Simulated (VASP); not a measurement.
# Ge3I (P6mm) in VASP: single point with PBE

Aim: the single point of Ge3I with PBE.

Everything below comes from runs of VASP 6.6.1. Logs are shortened: lines on timing, memory, paths and dates and some standing lists are left out, and cuts for length are marked.

## (1) The cell of the first run

Symmetry: P6mm, No. 183, hexagonal system. The conventional cell has a = 4.692 Å, b = 4.692 Å, c = 6.584 Å, α = 90.00°, β = 90.00°, γ = 120.00°. Ge (site symmetry 6mm) has 1 I at 2.63 Å and 6 Ge at 2.91 Å within 3.5 Å. Ge (site symmetry 3m) has 6 Ge at 2.71 to 2.91 Å within 3.6 Å. I (site symmetry 6mm) has 1 Ge at 2.63 Å within 3.5 Å.

The cell was generated, and may not be a known phase.

## (2) Single point, PBE

Input file INCAR:

```
PREC = Accurate
ENCUT = 500
EDIFF = 1E-6
ISMEAR = 0
SIGMA = 0.2
LREAL = False
LASPH = True
NELM = 120
ALGO = Normal
ISIF = 2
LWAVE = False
LCHARG = False
GGA = PE
NBANDS = 32
GGA_COMPAT = False
```

Input file KPOINTS:

```
Automatic mesh
0
Gamma
  5 5 5
```

Input file POSCAR:

```
Ge3I
1.0
    4.6922751303      0.0000000000      0.0000000000
   -2.3461375652      4.0636294644      0.0000000000
    0.0000000000      0.0000000000      6.5836853816
Ge I
3 1
Direct
    0.0000000000      0.0000000000      0.4826173972
    0.3333333333      0.6666666667      0.3211980496
    0.6666666667      0.3333333333      0.3211980496
    0.0000000000      0.0000000000      0.8825636535
```

Potentials or basis: VASP PAW PBE potentials, release 64 (Ge_d, I).

Started as:

```console
$ cat potpaw_PBE.64/Ge_d/POTCAR potpaw_PBE.64/I/POTCAR > POTCAR
$ mpirun -np 1 vasp_std > vasp.out
```

OUTCAR:

```text
PREC = Accurate
   ENCUT = 500
   EDIFF = 1E-6
   ISMEAR = 0
   LREAL = False
   LASPH = True
   NELM = 120
   ISIF = 2
   GGA = PE

 ion  position               nearest neighbor table
   1  0.000  0.000  0.483-   4 2.63   3 2.91   2 2.91   3 2.91   2 2.91   3 2.91   2 2.91
   2  0.333  0.667  0.321-   3 2.71   3 2.71   3 2.71   1 2.91   1 2.91   1 2.91
   3  0.667  0.333  0.321-   2 2.71   2 2.71   2 2.71   1 2.91   1 2.91   1 2.91
   4  0.000  0.000  0.883-   1 2.63

  LATTYP: Found a hexagonal cell.
 ALAT       =     4.6922751303
 C/A-ratio  =     1.4030902278

  Lattice vectors:

 A1 = (   4.6922751303,   0.0000000000,   0.0000000000)
 A2 = (  -2.3461375652,   4.0636294644,   0.0000000000)
 A3 = (   0.0000000000,   0.0000000000,   6.5836853816)

Analysis of symmetry for initial positions (statically):
=====================================================================
 Subroutine PRICEL returns:
 Original cell was already a primitive cell.

 Routine SETGRP: Setting up the symmetry group for a
 hexagonal supercell.

 Subroutine GETGRP returns: Found 12 space group operations
 (whereof 12 operations were pure point group operations)
 out of a pool of 24 trial point group operations.

The static configuration has the point symmetry C_6v.

Analysis of symmetry for dynamics (positions and initial velocities):
=====================================================================
 Subroutine PRICEL returns:
 Original cell was already a primitive cell.

 Routine SETGRP: Setting up the symmetry group for a
 hexagonal supercell.

 Subroutine GETGRP returns: Found 12 space group operations
 (whereof 12 operations were pure point group operations)
 out of a pool of 24 trial point group operations.

The dynamic configuration has the point symmetry C_6v.

 Subroutine INISYM returns: Found 12 space group operations
 (whereof 12 operations are pure point group operations),
 and found     1 'primitive' translations

----------------------------------------------------------------------------------------

                                     Primitive cell

  volume of cell :     125.5355

  direct lattice vectors                    reciprocal lattice vectors
     4.692275130  0.000000000  0.000000000     0.213116233  0.123042714  0.000000000
[... 77 lines left out ...]
   LASPH  =      T    aspherical Exc in radial PAW
   ENCUT  =  500.0 eV  36.75 Ry    6.06 a.u.   8.56  8.56 12.00*2*pi/ulx,y,z
   NELM   =    120;   NELMIN=  2; NELMDL= -5     # of ELM steps
   EDIFF  = 0.1E-05   stopping-criterion for ELM
   LREAL  =      F    real-space projection
   EDIFFG = 0.1E-04   stopping-criterion for IOM
   NSW    =      0    number of steps for IOM
   IBRION =     -1    ionic relax: 0-MD 1-quasi-New 2-CG
   NFREE  =      0    steps in history (QN), initial steepest desc. (CG)
   ISIF   =      2    stress and relaxation
   ISYM   =      2    0-nonsym 1-usesym 2-fastsym
   POTIM  = 0.5000    time-step for ionic-motion
   TEBEG  =    0.0;   TEEND  =   0.0 temperature during run
   PSTRESS=    0.0 pullay stress
   NELECT =      49.0000    total number of electrons
   NUPDOWN=      -1.0000    fix difference up-down
   EMIN   =  10.00;   EMAX   =-10.00  energy-range for DOS
   EFERMI =   0.00;   METHOD = LEGACY
   ISMEAR =     0;   SIGMA  =   0.20  broadening in eV -4-tet -1-fermi 0-gaus
   EFERMI_NEDOS =   21; number of points for ismear=-14 and -15
   IALGO  =     38    algorithm
   IMIX   =      4    mixing-type and parameters
     AMIX     =   0.40;   BMIX     =  1.00
     AMIX_MAG =   1.60;   BMIX_MAG =  1.00
  volume/ion in A,a.u.               =      31.38       211.79
  Fermi-wavevector in a.u.,A,eV,Ry     =   1.196423  2.260911 19.475751  1.431427
  Thomas-Fermi vector in A             =   2.332363
   LORBIT       =      0    0 simple, 1 ext, 2 COOP (PROOUT), +10 PAW based schemes
   GGA     = PE    functional components
   LHFCALC =     F    Hartree Fock is set to
   AEXX    =    0.0000 exact exchange contribution
   IVDW    =     0    specifies the selected vdW correction
   LEPSILON=     F    determine dielectric tensor
   LRPA    =     F    only Hartree local field effects (RPA)
 non-spin polarized calculation
 Gauss-broadening in eV      SIGMA  =   0.20
  energy-cutoff  :      500.00
  volume of cell :      125.54
 maximum number of plane-waves:      3228
 NGX is ok and might be reduce to    36

 number of electron      48.9999989 magnetization

 Free energy of the ion-electron system (eV)
  ---------------------------------------------------
  ext. energy  EPLUGINS =         0.00000000
  ---------------------------------------------------
  free energy    TOTEN  =       -13.97147359 eV

  energy without entropy =      -13.93111929  energy(sigma->0) =      -13.95129644

 E-fermi :   3.1078     XC(G=0):  -8.6806

 val. band max:        3.0158211076   @ k =   0.2000   0.0000   0.2000
 cond. band min:       3.1332855813   @ k =   0.2000   0.0000   0.4000
 fundamental gap:      0.1174644737
 Fermi energy:         3.1077711770

 k-point     1 :       0.0000    0.0000    0.0000
  band No.  band energies     occupation
      1     -21.6462      2.00000
      2     -21.6370      2.00000
      3     -21.6370      2.00000
      4     -21.6306      2.00000
      5     -21.6306      2.00000
      6     -21.5612      2.00000
[... 514 lines left out ...]
     31       9.7312      0.00000
     32      10.4335      0.00000

------------------------ aborting loop because EDIFF is reached ----------------------------------------

  FORCE on cell =-STRESS in cart. coord.  units (eV):
  Direction    XX          YY          ZZ          XY          YZ          ZX
  --------------------------------------------------------------------------------------
  -------------------------------------------------------------------------------------
  Total       -0.4239437     -0.4239437      0.4998820      0.0000000     -0.0000000      0.0000000
  in kB       -5.4106841     -5.4106841      6.3798649      0.0000000     -0.0000000      0.0000000
  external PRESSURE =      -1.4805011 kB  Pullay stress =       0.0000000 kB

 VOLUME and BASIS-vectors are now :
 -----------------------------------------------------------------------------
  energy-cutoff  :      500.00
  volume of cell :      125.54
      direct lattice vectors                 reciprocal lattice vectors
     4.692275130  0.000000000  0.000000000     0.213116233  0.123042714  0.000000000
    -2.346137565  4.063629464  0.000000000     0.000000000  0.246085429  0.000000000
     0.000000000  0.000000000  6.583685382     0.000000000  0.000000000  0.151890612

 POSITION                                       TOTAL-FORCE (eV/Angst)
 -----------------------------------------------------------------------------------
      0.00000      0.00000      3.17740        -0.000000      0.000000     -0.015360
     -0.00000      2.70909      2.11467         0.000000      0.000000     -0.007381
      2.34614      1.35454      2.11467        -0.000000     -0.000000     -0.007381
      0.00000      0.00000      5.81052         0.000000      0.000000      0.030123
 -----------------------------------------------------------------------------------
    total drift:                               -0.000000     -0.000000     -0.001256

  FREE ENERGIE OF THE ION-ELECTRON SYSTEM (eV)
  ---------------------------------------------------
  free  energy   TOTEN  =       -13.9714735870 eV

  energy  without entropy=      -13.9311192914  energy(sigma->0) =      -13.95129644
```

Run time: 75 s. Hardware: 1 thread of Intel Xeon (Emerald Rapids), shared host; peak memory 0.25 GiB.

Results:

```yaml
Free_energy: -13.9715 eV
Pressure: -0.1 GPa
Largest_force: 0.030 eV/Å
Band_gap_on_the_k_mesh: zero (an odd number of electrons rules out a gap without spin polarisation)
```

Forces in eV/Å, atoms in the order of the input:
```
Ge   0.000  0.000 -0.015
Ge   0.000  0.000 -0.007
Ge   0.000  0.000 -0.007
I    0.000  0.000  0.030
```

Stress tensor (GPa, compression positive):
```
-0.54  0.00  0.00
 0.00 -0.54  0.00
 0.00  0.00  0.64
```

Levels at points of the mesh, in eV from the Fermi level:
```csv
k point,band 23,band 24,band 25,band 26,band 27,band 28
"(0.00, 0.00, 0.00)",-1.77,-1.77,-0.46,-0.46,-0.42,3.10
```

Caveat: spin-orbit coupling is left out, which moves the levels of the heavy elements; an odd number of electrons without spin polarisation forces a metal; a magnetic or distorted state may lie lower.

The gap in the log of VASP goes by the Fermi energy; the results here count the filled bands.